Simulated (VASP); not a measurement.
# TiO (P6_3/mmc) in VASP: single point with PBEsol

Aim: the single point of TiO with PBEsol.

Program: VASP 6.6.1. These are calculated values, not measurements. Logs are shortened: lines on timing, memory, paths and dates and some standing lists are left out, and cuts for length are marked.

### 1 The cell of the first run

The structure is hexagonal, space group P6_3/mmc (No. 194). The conventional cell has a = 2.819 Å, b = 2.819 Å, c = 5.454 Å, α = 90.00°, β = 90.00°, γ = 120.00°. Ti (site symmetry -6m2) has 6 O at 2.12 Å and 6 Ti at 2.82 Å within 2.9 Å. Within 2.9 Å of O (site symmetry -3m) lie 6 Ti at 2.12 Å and 8 O at 2.73 to 2.82 Å.

### 2 Single point, PBEsol

The input, INCAR:

```
ALGO     = Normal         # electronic algorithm
EDIFF    = 1E-6           # SCF threshold, eV
ENCUT    = 600            # plane-wave cutoff, eV
GGA      = PS             # functional
GGA_COMPAT= False        
ISIF     = 2              # what is computed and relaxed
ISMEAR   = 0              # smearing method
LASPH    = True           # aspherical terms in the spheres
LCHARG   = False          # write CHGCAR
LREAL    = False          # projectors in reciprocal space
LWAVE    = False          # write WAVECAR
NBANDS   = 26             # bands
NELM     = 120            # most SCF steps
PREC     = Accurate       # precision mode
SIGMA    = 0.15           # smearing width, eV
```

The input, KPOINTS:

```
k-points
0
Gamma
  12 12 6
```

The input, POSCAR:

```
TiO
1.0
    2.8191469693      0.0000106910     -0.0000005386
   -1.4095642260      2.4414394099      0.0000001132
   -0.0000010426     -0.0000003490      5.4541253882
Ti O
2 2
Direct
    0.3333246618      0.6666636758      0.2500003937
    0.6666715502      0.3333351670      0.7499993949
    0.0000029184     -0.0000005916     -0.0000001953
    0.0000008697      0.0000017489      0.5000004065
```

Potentials or basis: VASP PAW PBE potentials, release 64 (Ti_sv, O).

On the command line:

```bash
$ cat potpaw_PBE.64/Ti_sv/POTCAR potpaw_PBE.64/O/POTCAR > POTCAR
$ mpirun -np 1 vasp_std > vasp.out
```

OUTCAR:

```text
EDIFF = 1E-6
   ENCUT = 600
   GGA = PS
   ISIF = 2
   ISMEAR = 0
   LASPH = True
   LREAL = False
   NELM = 120
   PREC = Accurate

 ion  position               nearest neighbor table
   1  0.333  0.667  0.250-   3 2.12   4 2.12   4 2.12   3 2.12   4 2.12   3 2.12
   2  0.667  0.333  0.750-   4 2.12   4 2.12   3 2.12   3 2.12   4 2.12   3 2.12
   3  0.000  1.000  1.000-   1 2.12   2 2.12   1 2.12   2 2.12   2 2.12   1 2.12
   4  0.000  0.000  0.500-   2 2.12   1 2.12   1 2.12   2 2.12   2 2.12   1 2.12

  LATTYP: Found a hexagonal cell.
 ALAT       =     2.8191469693
 C/A-ratio  =     1.9346722422

  Lattice vectors:

 A1 = (   2.8191469693,   0.0000106910,  -0.0000005386)
 A2 = (  -1.4095642260,   2.4414394099,   0.0000001132)
 A3 = (  -0.0000010426,  -0.0000003490,   5.4541253882)

Analysis of symmetry for initial positions (statically):
=====================================================================
 Subroutine PRICEL returns:
 Original cell was already a primitive cell.

 Routine SETGRP: Setting up the symmetry group for a
 hexagonal supercell.

 Subroutine GETGRP returns: Found  8 space group operations
 (whereof  4 operations were pure point group operations)
 out of a pool of 24 trial point group operations.

The static configuration has the point symmetry C_2h.
 The point group associated with its full space group is D_2h.

Analysis of symmetry for dynamics (positions and initial velocities):
=====================================================================
 Subroutine PRICEL returns:
 Original cell was already a primitive cell.

 Routine SETGRP: Setting up the symmetry group for a
 hexagonal supercell.

 Subroutine GETGRP returns: Found  8 space group operations
 (whereof  4 operations were pure point group operations)
 out of a pool of 24 trial point group operations.

The dynamic configuration has the point symmetry C_2h.
 The point group associated with its full space group is D_2h.

 Subroutine INISYM returns: Found  8 space group operations
 (whereof  4 operations are pure point group operations),
 and found     1 'primitive' translations

----------------------------------------------------------------------------------------

                                     Primitive cell

  volume of cell :      37.5396

  direct lattice vectors                    reciprocal lattice vectors
     2.819146969  0.000010691 -0.000000539     0.354716452  0.204795425  0.000000081
    -1.409564226  2.441439410  0.000000113    -0.000001553  0.409593540  0.000000026
    -0.000001043 -0.000000349  5.454125388     0.000000035  0.000000012  0.183347453

  length of vectors
     2.819146969  2.819130664  5.454125388     0.409591171  0.409593540  0.183347453

  position of ions in fractional coordinates (direct lattice)
     0.333324662  0.666663676  0.250000394
     0.666671550  0.333335167  0.749999395
     0.000002918  0.999999408  0.999999805
     0.000000870  0.000001749  0.500000406

  ion indices of the primitive-cell ions
   primitive index   ion index
                 1           1
                 2           2
                 3           3
                 4           4

----------------------------------------------------------------------------------------

 KPOINTS: k-points

Automatic generation of k-mesh.
 Grid dimensions read from file:
 generate k-points for:   12   12    6

 Generating k-lattice:

  Cartesian coordinates                     Fractional coordinates (reciprocal lattice)
     0.029559704  0.017066285  0.000000007     0.083333333 -0.000000000  0.000000000
    -0.000000129  0.034132795  0.000000002    -0.000000000  0.083333333  0.000000000
     0.000000006  0.000000002  0.030557909     0.000000000 -0.000000000  0.166666667

  Length of vectors
     0.034132598  0.034132795  0.030557909

  Shift w.r.t. Gamma in fractional coordinates (k-lattice)
     0.000000000  0.000000000  0.000000000

 Subroutine IBZKPT returns following result:
 ===========================================

 Found    172 irreducible k-points:

 Following reciprocal coordinates:
            Coordinates               Weight
  0.000000  0.000000  0.000000      1.000000
  0.083333  0.000000 -0.000000      2.000000
 -0.000000  0.083333 -0.000000      4.000000
  0.166667  0.000000 -0.000000      2.000000
 -0.000000  0.166667 -0.000000      4.000000
  0.250000  0.000000 -0.000000      2.000000
[... 16 lines left out ...]
 -0.083333  0.416667  0.000000      4.000000
 -0.416667  0.333333  0.000000      4.000000
 [... further k-points ...]
   k-points           NKPTS =    172   k-points in BZ     NKDIM =    172   number of bands    NBANDS=     26
   number of dos      NEDOS =    301   number of ions     NIONS =      4
   total plane-waves  NPLWV =  27648
   dimension x,y,z NGX =    24 NGY =   24 NGZ =   48
   dimension x,y,z NGXF=    48 NGYF=   48 NGZF=   96
   ions per type =               2   2
   NGX,Y,Z   is equivalent  to a cutoff of  14.15, 14.15, 14.63 a.u.
   NGXF,Y,Z  is equivalent  to a cutoff of  28.31, 28.31, 29.26 a.u.
 SYSTEM =  unknown system
   PREC   = accura    normal or accurate (medium, high low for compatibility)
   ISTART =      0    job   : 0-new  1-cont  2-samecut
   ICHARG =      2    charge: 1-file 2-atom 10-const
   ISPIN  =      1    spin polarized calculation?
   LNONCOLLINEAR =      F non collinear calculations
   LSORBIT =      F    spin-orbit coupling
   LASPH  =      T    aspherical Exc in radial PAW
   ENCUT  =  600.0 eV  44.10 Ry    6.64 a.u.   5.63  5.63 10.89*2*pi/ulx,y,z
   NELM   =    120;   NELMIN=  2; NELMDL= -5     # of ELM steps
   EDIFF  = 0.1E-05   stopping-criterion for ELM
   LREAL  =      F    real-space projection
   EDIFFG = 0.1E-04   stopping-criterion for IOM
   NSW    =      0    number of steps for IOM
   IBRION =     -1    ionic relax: 0-MD 1-quasi-New 2-CG
   NFREE  =      0    steps in history (QN), initial steepest desc. (CG)
   ISIF   =      2    stress and relaxation
   ISYM   =      2    0-nonsym 1-usesym 2-fastsym
   POTIM  = 0.5000    time-step for ionic-motion
   TEBEG  =    0.0;   TEEND  =   0.0 temperature during run
   PSTRESS=    0.0 pullay stress
   NELECT =      36.0000    total number of electrons
   NUPDOWN=      -1.0000    fix difference up-down
   EMIN   =  10.00;   EMAX   =-10.00  energy-range for DOS
   EFERMI =   0.00;   METHOD = LEGACY
   ISMEAR =     0;   SIGMA  =   0.15  broadening in eV -4-tet -1-fermi 0-gaus
   EFERMI_NEDOS =   21; number of points for ismear=-14 and -15
   IALGO  =     38    algorithm
   IMIX   =      4    mixing-type and parameters
     AMIX     =   0.40;   BMIX     =  1.00
     AMIX_MAG =   1.60;   BMIX_MAG =  1.00
  volume/ion in A,a.u.               =       9.38        63.33
  Fermi-wavevector in a.u.,A,eV,Ry     =   1.614405  3.050783 35.460900  2.606303
  Thomas-Fermi vector in A             =   2.709319
   LORBIT       =      0    0 simple, 1 ext, 2 COOP (PROOUT), +10 PAW based schemes
   GGA     = PS    functional components
   LHFCALC =     F    Hartree Fock is set to
   AEXX    =    0.0000 exact exchange contribution
   IVDW    =     0    specifies the selected vdW correction
   LEPSILON=     F    determine dielectric tensor
   LRPA    =     F    only Hartree local field effects (RPA)
 non-spin polarized calculation
 Gauss-broadening in eV      SIGMA  =   0.15
  energy-cutoff  :      600.00
  volume of cell :       37.54
 maximum number of plane-waves:      1273
   NGX = 11   NGY = 11   NGZ = 21

 number of electron      36.0000011 magnetization

 Free energy of the ion-electron system (eV)
  ---------------------------------------------------
  ext. energy  EPLUGINS =         0.00000000
  ---------------------------------------------------
  free energy    TOTEN  =       -37.40879998 eV

  energy without entropy =      -37.40070567  energy(sigma->0) =      -37.40475282

 E-fermi :  11.8927     XC(G=0): -13.2775

 val. band max:       11.8834186684   @ k =   0.5000   0.0000  -0.0000
 cond. band min:      11.9314480119   @ k =   0.0000   0.0000   0.0000
 fundamental gap:      0.0480293434
 Fermi energy:        11.8926632433

 k-point     1 :       0.0000    0.0000    0.0000
  band No.  band energies     occupation
      1     -45.7499      2.00000
      2     -45.6923      2.00000
      3     -22.7006      2.00000
      4     -22.1057      2.00000
      5     -21.6759      2.00000
      6     -21.6759      2.00000
[... 18 lines left out ...]
     25      13.7771      0.00000
     26      14.9102      0.00000

 k-point     2 :       0.0833    0.0000   -0.0000
  band No.  band energies     occupation
      1     -45.7403      2.00000
      2     -45.6845      2.00000
      3     -22.6755      2.00000
      4     -22.1019      2.00000
      5     -21.7360      2.00000
      6     -21.7154      2.00000
[... 18 lines left out ...]
     25      13.8124      0.00000
     26      14.5982      0.00000

 k-point     3 :      -0.0000    0.0833   -0.0000
  band No.  band energies     occupation
      1     -45.7403      2.00000
      2     -45.6845      2.00000
      3     -22.6755      2.00000
      4     -22.1019      2.00000
      5     -21.7360      2.00000
      6     -21.7154      2.00000
[... 18 lines left out ...]
     25      13.8124      0.00000
     26      14.5983      0.00000

 k-point     4 :       0.1667    0.0000   -0.0000
  band No.  band energies     occupation
      1     -45.7137      2.00000
      2     -45.6633      2.00000
      3     -22.6053      2.00000
      4     -22.0927      2.00000
      5     -21.9068      2.00000
      6     -21.8595      2.00000
[... 18 lines left out ...]
     25      14.0134      0.00000
     26      14.7197      0.00000
[... 496 lines left out ...]
      1     -45.6188      2.00000
      2     -45.5930      2.00000
      3     -22.4369      2.00000
      4     -22.3302      2.00000
      5     -22.3029      2.00000
      6     -22.0905      2.00000
[... 18 lines left out ...]
     25      15.0767      0.00000
     26      15.2880      0.00000

 k-point    23 :      -0.0833    0.4167    0.0000
  band No.  band energies     occupation
      1     -45.6188      2.00000
      2     -45.5930      2.00000
      3     -22.4369      2.00000
      4     -22.3302      2.00000
      5     -22.3029      2.00000
      6     -22.0905      2.00000
[... 18 lines left out ...]
     25      15.0768      0.00000
     26      15.2880      0.00000

 k-point    24 :      -0.4167    0.3333    0.0000
  band No.  band energies     occupation
      1     -45.6188      2.00000
      2     -45.5930      2.00000
      3     -22.4370      2.00000
      4     -22.3302      2.00000
      5     -22.3029      2.00000
      6     -22.0905      2.00000
[... 18 lines left out ...]
     25      15.0768      0.00000
     26      15.2880      0.00000

 [... further k-points ...]

------------------------ aborting loop because EDIFF is reached ----------------------------------------

  FORCE on cell =-STRESS in cart. coord.  units (eV):
  Direction    XX          YY          ZZ          XY          YZ          ZX
  --------------------------------------------------------------------------------------
  -------------------------------------------------------------------------------------
  Total        0.1364115      0.1367946      0.1734628     -0.0003315     -0.0000000     -0.0000001
  in kB        5.8219947      5.8383439      7.4033323     -0.0141482     -0.0000008     -0.0000025
  external PRESSURE =       6.3545569 kB  Pullay stress =       0.0000000 kB

 VOLUME and BASIS-vectors are now :
 -----------------------------------------------------------------------------
  energy-cutoff  :      600.00
  volume of cell :       37.54
      direct lattice vectors                 reciprocal lattice vectors
     2.819146969  0.000010691 -0.000000539     0.354716452  0.204795425  0.000000081
    -1.409564226  2.441439410  0.000000113    -0.000001553  0.409593540  0.000000026
    -0.000001043 -0.000000349  5.454125388     0.000000035  0.000000012  0.183347453

 POSITION                                       TOTAL-FORCE (eV/Angst)
 -----------------------------------------------------------------------------------
     -0.00001      1.62762      1.36353         0.000153      0.000088     -0.000000
      1.40959      0.81382      4.09059        -0.000153     -0.000088      0.000000
     -1.40956      2.44144      5.45412         0.000000      0.000000      0.000000
     -0.00000      0.00000      2.72706         0.000000      0.000000      0.000000
 -----------------------------------------------------------------------------------
    total drift:                               -0.005377     -0.002990      0.016556

  FREE ENERGIE OF THE ION-ELECTRON SYSTEM (eV)
  ---------------------------------------------------
  free  energy   TOTEN  =       -37.4087999813 eV

  energy  without entropy=      -37.4007056664  energy(sigma->0) =      -37.40475282
```

It took 4.9 min on 1 thread of Oxide Virtual Turin-like, shared host; peak memory 0.26 GiB.

What came out:

```yaml
Free_energy: -37.4088 eV
Pressure: 0.6 GPa
Band_gap_on_the_k_mesh: zero (bands 18 and 19 overlap by 0.30 eV)
```

Stress tensor (GPa, compression positive):
```
0.58 0.00 0.00
0.00 0.58 0.00
0.00 0.00 0.74
```

Caveat: the PAW data sets were made with another functional, which shifts forces and pressure a little; semilocal functionals often make such compounds metallic where correlation or magnetic order opens a gap, which also shifts bond lengths.

The gap in the log of VASP goes by the Fermi energy; the results here count the filled bands.